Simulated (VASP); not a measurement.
# Pd (P6/mmm) in VASP: further runs, part 2 of 2

VASP 6.6.1.

### 3 Single point, BLYP (18.74 Å³/atom)

This run uses another cell than the first one, of 18.74 Å³/atom.

File INCAR:

```
PREC = Accurate ; ENCUT = 520
EDIFF = 1E-6 ; ISMEAR = -1
SIGMA = 0.1 ; LREAL = False
LASPH = True ; NELM = 80
ALGO = Normal ; ISIF = 2
LWAVE = False ; LCHARG = False
GGA = B5 ; ALDAX = 1.0
AGGAX = 1.0 ; AGGAC = 1.0
ALDAC = 0.0 ; NBANDS = 22
```

File KPOINTS:

```
Automatic mesh
0
Gamma
  9 9 13
```

File POSCAR:

```
Pd
1.0
    4.7822133391      0.0000000000      0.0000000000
   -2.3911066696      4.1415182380      0.0000000000
    0.0000000000      0.0000000000      2.8389329909
Pd
3
Direct
    0.0000000000      1.0000000000      1.0000000000
    0.3333333333      0.6666666667      0.5000000000
    0.6666666667      0.3333333333      0.5000000000
```

Potentials or basis: VASP PAW PBE potentials, release 64 (Pd).

The run is started by

```bash
$ cat potpaw_PBE.64/Pd/POTCAR > POTCAR
$ mpirun -np 1 vasp_std > vasp.out
```

OUTCAR:

```text
PREC = Accurate
   ENCUT = 520
   EDIFF = 1E-6
   ISMEAR = -1
   LREAL = False
   LASPH = True
   NELM = 80
   ISIF = 2
   GGA = B5

 ion  position               nearest neighbor table
   1  0.000  0.000  0.000-   2 3.10   3 3.10   2 3.10   3 3.10   3 3.10   3 3.10   2 3.10   2 3.10
                             3 3.10   3 3.10   2 3.10   2 3.10
   2  0.333  0.667  0.500-   3 2.76   3 2.76   3 2.76   1 3.10   1 3.10   1 3.10   1 3.10   1 3.10
                             1 3.10
   3  0.667  0.333  0.500-   2 2.76   2 2.76   2 2.76   1 3.10   1 3.10   1 3.10   1 3.10   1 3.10
                             1 3.10

  LATTYP: Found a hexagonal cell.
 ALAT       =     4.7822133391
 C/A-ratio  =     0.5936441538

  Lattice vectors:

 A1 = (   4.7822133391,   0.0000000000,   0.0000000000)
 A2 = (  -2.3911066696,   4.1415182380,   0.0000000000)
 A3 = (   0.0000000000,   0.0000000000,   2.8389329909)

Analysis of symmetry for initial positions (statically):
=====================================================================
 Subroutine PRICEL returns:
 Original cell was already a primitive cell.

 Routine SETGRP: Setting up the symmetry group for a
 hexagonal supercell.

 Subroutine GETGRP returns: Found 24 space group operations
 (whereof 24 operations were pure point group operations)
 out of a pool of 24 trial point group operations.

The static configuration has the point symmetry D_6h.

Analysis of symmetry for dynamics (positions and initial velocities):
=====================================================================
 Subroutine PRICEL returns:
 Original cell was already a primitive cell.

 Routine SETGRP: Setting up the symmetry group for a
 hexagonal supercell.

 Subroutine GETGRP returns: Found 24 space group operations
 (whereof 24 operations were pure point group operations)
 out of a pool of 24 trial point group operations.

[... 112 lines left out ...]
   PSTRESS=    0.0 pullay stress
   NELECT =      30.0000    total number of electrons
   NUPDOWN=      -1.0000    fix difference up-down
   EMIN   =  10.00;   EMAX   =-10.00  energy-range for DOS
   EFERMI =   0.00;   METHOD = LEGACY
   ISMEAR =    -1;   SIGMA  =   0.10  broadening in eV -4-tet -1-fermi 0-gaus
   EFERMI_NEDOS =   21; number of points for ismear=-14 and -15
   IALGO  =     38    algorithm
   IMIX   =      4    mixing-type and parameters
     AMIX     =   0.40;   BMIX     =  1.00
     AMIX_MAG =   1.60;   BMIX_MAG =  1.00
  volume/ion in A,a.u.               =      18.74       126.48
  Fermi-wavevector in a.u.,A,eV,Ry     =   1.327804  2.509186 23.987941  1.763064
  Thomas-Fermi vector in A             =   2.457089
   LORBIT       =      0    0 simple, 1 ext, 2 COOP (PROOUT), +10 PAW based schemes
   GGA     = B5    functional components
   LHFCALC =     F    Hartree Fock is set to
   AEXX    =    0.0000 exact exchange contribution
   IVDW    =     0    specifies the selected vdW correction
   LEPSILON=     F    determine dielectric tensor
   LRPA    =     F    only Hartree local field effects (RPA)
 non-spin polarized calculation
  energy-cutoff  :      520.00
  volume of cell :       56.23
 maximum number of plane-waves:      1530
 NGX is ok and might be reduce to    36

 number of electron      30.0000003 magnetization

 Free energy of the ion-electron system (eV)
  ---------------------------------------------------
  ext. energy  EPLUGINS =         0.00000000
  ---------------------------------------------------
  free energy    TOTEN  =       -12.79209234 eV

  energy without entropy =      -12.58043919  energy(sigma->0) =      -12.68626576

 E-fermi :   6.7746     XC(G=0): -11.1400

 val. band max:        6.7717849832   @ k =   0.4444   0.0000   0.4615
 cond. band min:       6.7800104707   @ k =   0.4444   0.1111   0.4615
 fundamental gap:      0.0082254875
 Fermi energy:         6.7746385749

 k-point     1 :       0.0000    0.0000    0.0000
  band No.  band energies     occupation
      1       1.3997      2.00000
      2       3.1331      2.00000
      3       4.1484      2.00000
      4       4.4560      2.00000
      5       4.5377      2.00000
      6       4.5377      2.00000
[... 589 lines left out ...]
     21      17.0412      0.00000
     22      22.7101      0.00000

 [... further k-points ...]
[... 5 lines left out ...]
  --------------------------------------------------------------------------------------
  -------------------------------------------------------------------------------------
  Total       -3.5529064     -3.5529064     -3.5587119      0.0000000     -0.0000000      0.0000000
  in kB     -101.2396621   -101.2396621   -101.4050879      0.0000000     -0.0000000      0.0000000
  external PRESSURE =    -101.2948041 kB  Pullay stress =       0.0000000 kB

 VOLUME and BASIS-vectors are now :
 -----------------------------------------------------------------------------
  energy-cutoff  :      520.00
  volume of cell :       56.23
      direct lattice vectors                 reciprocal lattice vectors
     4.782213339  0.000000000  0.000000000     0.209108195  0.120728673  0.000000000
    -2.391106670  4.141518238  0.000000000     0.000000000  0.241457345  0.000000000
     0.000000000  0.000000000  2.838932991     0.000000000  0.000000000  0.352245017

 POSITION                                       TOTAL-FORCE (eV/Angst)
 -----------------------------------------------------------------------------------
      0.00000      0.00000      0.00000        -0.000000      0.000000      0.000000
     -0.00000      2.76101      1.41947        -0.000000      0.000000     -0.000000
      2.39111      1.38051      1.41947         0.000000      0.000000      0.000000
 -----------------------------------------------------------------------------------
    total drift:                               -0.000000      0.000000     -0.000000

  FREE ENERGIE OF THE ION-ELECTRON SYSTEM (eV)
  ---------------------------------------------------
  free  energy   TOTEN  =       -12.7920923391 eV

  energy  without entropy=      -12.5804391863  energy(sigma->0) =      -12.68626576
```

OSZICAR:

```text
N       E                     dE             d eps       ncg     rms          rms(c)
DAV:   1     0.177289669128E+03    0.17729E+03   -0.14645E+04  3696   0.128E+03
DAV:   2    -0.941443646475E+01   -0.18670E+03   -0.17420E+03  3954   0.282E+02
DAV:   3    -0.132577776476E+02   -0.38433E+01   -0.37781E+01  4224   0.437E+01
DAV:   4    -0.132946483923E+02   -0.36871E-01   -0.36862E-01  4130   0.421E+00
DAV:   5    -0.132954088903E+02   -0.76050E-03   -0.76049E-03  4380   0.676E-01    0.687E+00
DAV:   6    -0.128472412354E+02    0.44817E+00   -0.20961E+00  3924   0.121E+01    0.385E+00
DAV:   7    -0.130298177576E+02   -0.18258E+00   -0.24825E+00  4050   0.127E+01    0.454E+00
DAV:   8    -0.127953917568E+02    0.23443E+00   -0.43719E-01  3990   0.872E+00    0.156E+00
DAV:   9    -0.128002158670E+02   -0.48241E-02   -0.88970E-02  4182   0.258E+00    0.952E-01
DAV:  10    -0.127923055966E+02    0.79103E-02   -0.42623E-02  4056   0.197E+00    0.141E-01
DAV:  11    -0.127921511059E+02    0.15449E-03   -0.63484E-04  4136   0.198E-01    0.817E-02
DAV:  12    -0.127920911655E+02    0.59940E-04   -0.18738E-04  4288   0.113E-01    0.165E-02
DAV:  13    -0.127920931115E+02   -0.19460E-05   -0.20871E-05  4284   0.335E-02    0.104E-02
DAV:  14    -0.127920923391E+02    0.77240E-06   -0.18151E-06  2400   0.128E-02
   1 F= -.12792092E+02 E0= -.12686266E+02  d E =-.211653E+00
```

stdout:

```text
POSCAR found type information on POSCAR Pd
 POSCAR found :  1 types and       3 ions
 scaLAPACK will be used
 -----------------------------------------------------------------------------
|                                                                             |
|                                                                             |
|     You enforced a specific xc type in the INCAR file but a different       |
|     I HOPE YOU KNOW WHAT YOU ARE DOING!                                     |
|                                                                             |
 -----------------------------------------------------------------------------

 LDA part: xc-table for (Slater(with rela. corr.)+VWN5), standard interpolation
 POSCAR, INCAR and KPOINTS ok, starting setup
 FFT: planning ... GRIDC
 FFT: planning ... GRID_SOFT
 FFT: planning ... GRID
 WAVECAR not read
 entering main loop
```

It took 2.3 min on 1 thread of Intel Xeon 8259CL, shared host; peak memory 0.23 GiB.

Results:

```
Free energy            : -12.7921 eV
Pressure               : -10.1 GPa
Band gap on the k mesh : zero (bands 15 and 16 overlap by 0.62 eV)
```

Levels at points of the mesh, in eV from the Fermi level:
| k point | band 14 | band 15 | band 16 | band 17 | band 18 | band 19 |
| --- | --- | --- | --- | --- | --- | --- |
| (0.00, 0.00, 0.00) | -1.03 | 0.02 | 0.02 | 6.61 | 6.61 | 6.62 |

Caveat: the cell stands under tension; the PAW data sets were made with another functional, which shifts forces and pressure a little.

### 4 Single point, BLYP

This run uses another cell than the first one, of 16.73 Å³/atom.

File INCAR:

```
SYSTEM = Pd
PREC = Accurate
ENCUT = 520
EDIFF = 1E-7
ISMEAR = -1
SIGMA = 0.1
LREAL = .False.
LASPH = .True.
NELM = 60
ALGO = Normal
ISIF = 2
LWAVE = .False.
LCHARG = .False.
GGA = B5
ALDAX = 1.0
AGGAX = 1.0
AGGAC = 1.0
ALDAC = 0.0
NBANDS = 22
```

File KPOINTS:

```
regular mesh
0
Gamma
  11 11 15
  0 0 0
```

File POSCAR:

```
Pd
1.0
    4.6049290045      0.0000000000      0.0000000000
   -2.3024645023      3.9879855005      0.0000000000
    0.0000000000      0.0000000000      2.7336891822
Pd
3
Direct
    0.0000000000      1.0000000000      1.0000000000
    0.3333333333      0.6666666667      0.5000000000
    0.6666666667      0.3333333333      0.5000000000
```

Potentials or basis: VASP PAW PBE potentials, release 64 (Pd).

The run is started by

```bash
$ cat potpaw_PBE.64/Pd/POTCAR > POTCAR
$ mpirun -np 1 vasp_std > vasp.out
```

OUTCAR:

```text
SYSTEM = Pd
   PREC = Accurate
   ENCUT = 520
   EDIFF = 1E-7
   ISMEAR = -1
   LREAL = .False.
   LASPH = .True.
   NELM = 60
   ISIF = 2
   GGA = B5

 ion  position               nearest neighbor table
   1  0.000  0.000  0.000-   2 2.99   3 2.99   2 2.99   3 2.99   3 2.99   3 2.99   2 2.99   2 2.99
                             3 2.99   3 2.99   2 2.99   2 2.99
   2  0.333  0.667  0.500-   3 2.66   3 2.66   3 2.66   1 2.99   1 2.99   1 2.99   1 2.99   1 2.99
                             1 2.99
   3  0.667  0.333  0.500-   2 2.66   2 2.66   2 2.66   1 2.99   1 2.99   1 2.99   1 2.99   1 2.99
                             1 2.99

  LATTYP: Found a hexagonal cell.
 ALAT       =     4.6049290045
 C/A-ratio  =     0.5936441538

  Lattice vectors:

 A1 = (   4.6049290045,   0.0000000000,   0.0000000000)
 A2 = (  -2.3024645023,   3.9879855005,   0.0000000000)
 A3 = (   0.0000000000,   0.0000000000,   2.7336891822)

Analysis of symmetry for initial positions (statically):
=====================================================================
 Subroutine PRICEL returns:
 Original cell was already a primitive cell.

 Routine SETGRP: Setting up the symmetry group for a
 hexagonal supercell.

 Subroutine GETGRP returns: Found 24 space group operations
 (whereof 24 operations were pure point group operations)
 out of a pool of 24 trial point group operations.

The static configuration has the point symmetry D_6h.

Analysis of symmetry for dynamics (positions and initial velocities):
=====================================================================
 Subroutine PRICEL returns:
 Original cell was already a primitive cell.

 Routine SETGRP: Setting up the symmetry group for a
 hexagonal supercell.

 Subroutine GETGRP returns: Found 24 space group operations
 (whereof 24 operations were pure point group operations)
 out of a pool of 24 trial point group operations.

The dynamic configuration has the point symmetry D_6h.

[... 111 lines left out ...]
   NELECT =      30.0000    total number of electrons
   NUPDOWN=      -1.0000    fix difference up-down
   EMIN   =  10.00;   EMAX   =-10.00  energy-range for DOS
   EFERMI =   0.00;   METHOD = LEGACY
   ISMEAR =    -1;   SIGMA  =   0.10  broadening in eV -4-tet -1-fermi 0-gaus
   EFERMI_NEDOS =   21; number of points for ismear=-14 and -15
   IALGO  =     38    algorithm
   IMIX   =      4    mixing-type and parameters
     AMIX     =   0.40;   BMIX     =  1.00
     AMIX_MAG =   1.60;   BMIX_MAG =  1.00
  volume/ion in A,a.u.               =      16.73       112.93
  Fermi-wavevector in a.u.,A,eV,Ry     =   1.378923  2.605787 25.870509  1.901429
  Thomas-Fermi vector in A             =   2.503940
   LORBIT       =      0    0 simple, 1 ext, 2 COOP (PROOUT), +10 PAW based schemes
   GGA     = B5    functional components
   LHFCALC =     F    Hartree Fock is set to
   AEXX    =    0.0000 exact exchange contribution
   IVDW    =     0    specifies the selected vdW correction
   LEPSILON=     F    determine dielectric tensor
   LRPA    =     F    only Hartree local field effects (RPA)
 non-spin polarized calculation
  energy-cutoff  :      520.00
  volume of cell :       50.20
 maximum number of plane-waves:      1384
 NGX is ok and might be reduce to    36

 number of electron      30.0000014 magnetization

 Free energy of the ion-electron system (eV)
  ---------------------------------------------------
  ext. energy  EPLUGINS =         0.00000000
  ---------------------------------------------------
  free energy    TOTEN  =       -13.00047140 eV

  energy without entropy =      -12.80875731  energy(sigma->0) =      -12.90461436

 E-fermi :   8.3346     XC(G=0): -11.7859

 val. band max:        8.3346168804   @ k =   0.0909   0.0000   0.0000
 cond. band min:       8.3353552662   @ k =   0.3636   0.0909   0.1333
 fundamental gap:      0.0007383858
 Fermi energy:         8.3346439091

 k-point     1 :       0.0000    0.0000    0.0000
  band No.  band energies     occupation
      1       2.2350      2.00000
      2       4.0058      2.00000
      3       5.2315      2.00000
      4       5.5890      2.00000
      5       5.6580      2.00000
      6       5.6580      2.00000
[... 589 lines left out ...]
     21      19.6926      0.00000
     22      20.2853      0.00000

 [... further k-points ...]
[... 5 lines left out ...]
  --------------------------------------------------------------------------------------
  -------------------------------------------------------------------------------------
  Total        0.0761450      0.0761450      0.1319422     -0.0000000     -0.0000000     -0.0000000
  in kB        2.4301130      2.4301130      4.2108394     -0.0000000     -0.0000000     -0.0000000
  external PRESSURE =       3.0236885 kB  Pullay stress =       0.0000000 kB

 VOLUME and BASIS-vectors are now :
 -----------------------------------------------------------------------------
  energy-cutoff  :      520.00
  volume of cell :       50.20
      direct lattice vectors                 reciprocal lattice vectors
     4.604929004  0.000000000  0.000000000     0.217158614  0.125376584  0.000000000
    -2.302464502  3.987985500  0.000000000     0.000000000  0.250753168  0.000000000
     0.000000000  0.000000000  2.733689182     0.000000000  0.000000000  0.365806035

 POSITION                                       TOTAL-FORCE (eV/Angst)
 -----------------------------------------------------------------------------------
      0.00000      0.00000      0.00000         0.000000      0.000000      0.000000
     -0.00000      2.65866      1.36684        -0.000000      0.000000      0.000000
      2.30246      1.32933      1.36684         0.000000     -0.000000      0.000000
 -----------------------------------------------------------------------------------
    total drift:                                0.000000      0.000000     -0.000000

  FREE ENERGIE OF THE ION-ELECTRON SYSTEM (eV)
  ---------------------------------------------------
  free  energy   TOTEN  =       -13.0004714017 eV

  energy  without entropy=      -12.8087573108  energy(sigma->0) =      -12.90461436
```

OSZICAR:

```text
N       E                     dE             d eps       ncg     rms          rms(c)
DAV:   1     0.184903550886E+03    0.18490E+03   -0.14923E+04  5632   0.130E+03
DAV:   2    -0.970547072172E+01   -0.19461E+03   -0.18215E+03  6024   0.294E+02
DAV:   3    -0.135682294833E+02   -0.38628E+01   -0.38147E+01  6400   0.457E+01
DAV:   4    -0.136033119107E+02   -0.35082E-01   -0.35073E-01  6420   0.418E+00
DAV:   5    -0.136039896600E+02   -0.67775E-03   -0.67774E-03  6526   0.652E-01    0.930E+00
DAV:   6    -0.130524725805E+02    0.55152E+00   -0.20259E+00  6112   0.123E+01    0.482E+00
DAV:   7    -0.132310472312E+02   -0.17857E+00   -0.20043E+00  6232   0.125E+01    0.483E+00
DAV:   8    -0.130040968168E+02    0.22695E+00   -0.51291E-01  6082   0.932E+00    0.197E+00
DAV:   9    -0.130044394768E+02   -0.34266E-03   -0.45129E-02  6460   0.185E+00    0.663E-01
DAV:  10    -0.130005925309E+02    0.38469E-02   -0.20218E-02  6256   0.151E+00    0.116E-01
DAV:  11    -0.130004824183E+02    0.11011E-03   -0.41436E-04  6372   0.181E-01    0.446E-02
DAV:  12    -0.130004710262E+02    0.11392E-04   -0.54304E-05  6822   0.604E-02    0.113E-02
DAV:  13    -0.130004713266E+02   -0.30035E-06   -0.29342E-06  6232   0.138E-02    0.307E-03
DAV:  14    -0.130004714017E+02   -0.75083E-07   -0.39550E-07  4568   0.608E-03
   1 F= -.13000471E+02 E0= -.12904614E+02  d E =-.191714E+00
```

stdout:

```text
POSCAR found type information on POSCAR Pd
 POSCAR found :  1 types and       3 ions
 scaLAPACK will be used
 -----------------------------------------------------------------------------
|                                                                             |
|                                                                             |
|     You enforced a specific xc type in the INCAR file but a different       |
|     I HOPE YOU KNOW WHAT YOU ARE DOING!                                     |
|                                                                             |
 -----------------------------------------------------------------------------

 LDA part: xc-table for (Slater(with rela. corr.)+VWN5), standard interpolation
 POSCAR, INCAR and KPOINTS ok, starting setup
 FFT: planning ... GRIDC
 FFT: planning ... GRID_SOFT
 FFT: planning ... GRID
 WAVECAR not read
 entering main loop
```

Wall time 2.8 min (1 thread of Intel Xeon 8259CL, shared host); peak memory 0.24 GiB.

Results:

```
Free energy            : -13.0005 eV
Pressure               : 0.3 GPa
Band gap on the k mesh : zero (bands 15 and 16 overlap by 0.77 eV)
```

Levels at points of the mesh, in eV from the Fermi level:
```csv
k point,band 11,band 12,band 13,band 14,band 15,band 16,band 17,band 18,band 19,band 20
"(0.00, 0.00, 0.00)",-1.36,-1.36,-1.23,-1.23,0.07,0.07,7.10,7.10,7.14,7.14
```

Caveat: the PAW data sets were made with another functional, which shifts forces and pressure a little.

### 5 Overview

```csv
cell,k mesh,gap on the mesh (eV),pressure (GPa)
"a = 4.725, b = 4.725, c = 2.805 Å, angles 90.0, 90.0, 120.0°, 3 atoms",9 × 9 × 13,none,-7.5
"a = 4.782, b = 4.782, c = 2.839 Å, angles 90.0, 90.0, 120.0°, 3 atoms",9 × 9 × 13,none,-10.1
"a = 4.605, b = 4.605, c = 2.734 Å, angles 90.0, 90.0, 120.0°, 3 atoms",11 × 11 × 15,none,0.3
```

Alike in all rows: task single point; level BLYP; potentials or basis VASP PAW PBE potentials, release 64 (Pd); no spin polarisation; cutoff (eV) 520; smearing fermi-dirac 0.1 eV.

Caveats: the PAW data sets were made with another functional, which shifts forces and pressure a little; the cell stands under tension (at least some runs).

Absolute energies hang on the potentials; compare differences alone.
